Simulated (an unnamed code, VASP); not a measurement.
**LuH3: VASP beside the unnamed code**

```
Lu H
1.0
    -1.67408    1.67408    2.78220
     1.67408   -1.67408    2.78220
     1.67408    1.67408   -2.78220
Lu H
1 3
Direct
  0.00000 0.00000 0.00000
  0.75000 0.25747 0.50747
  0.25000 0.75000 0.50000
  0.50000 0.50000 0.00000
```

Alike in both runs: task single point; functional PBEsol; k mesh 11 × 11 × 11; occupations fermi-dirac, width 0.15 eV; no spin polarisation.

|  | VASP | unnamed code |
| --- | --- | --- |
| version | VASP 6.6.1 | unnamed code |
| potentials or method | VASP PAW PBE potentials, release 64 (Lu, H), cutoff 520 eV | plane waves, PAW |
| valence electrons in the cell | 28 | 28 |

|  | VASP | unnamed code | unnamed code less VASP |
| --- | --- | --- | --- |
| rms of the force components (eV/Å) | 0.034 | 0.034 | -0.0003 |

VASP's potentials were made for PBE, not for PBEsol. Atom by atom the forces differ by 0.000 eV/Å (rms over components).

Neither program's run includes spin-orbit coupling.

Run times:

|  | VASP | unnamed code |
| --- | --- | --- |
| wall time | not given | 23 s |
| run on | 1 core | 1 thread |
| processor | Intel Xeon Platinum 8375C (Ice Lake) | Intel Xeon at 2.3 GHz |
| launch command | `mpirun -np 1 vasp_std > vasp.out` | not recorded |

Each time is that of a single run on a host shared with other jobs, which can slow it. A run may also have computed things that aren't shown. The unnamed code was a development build.
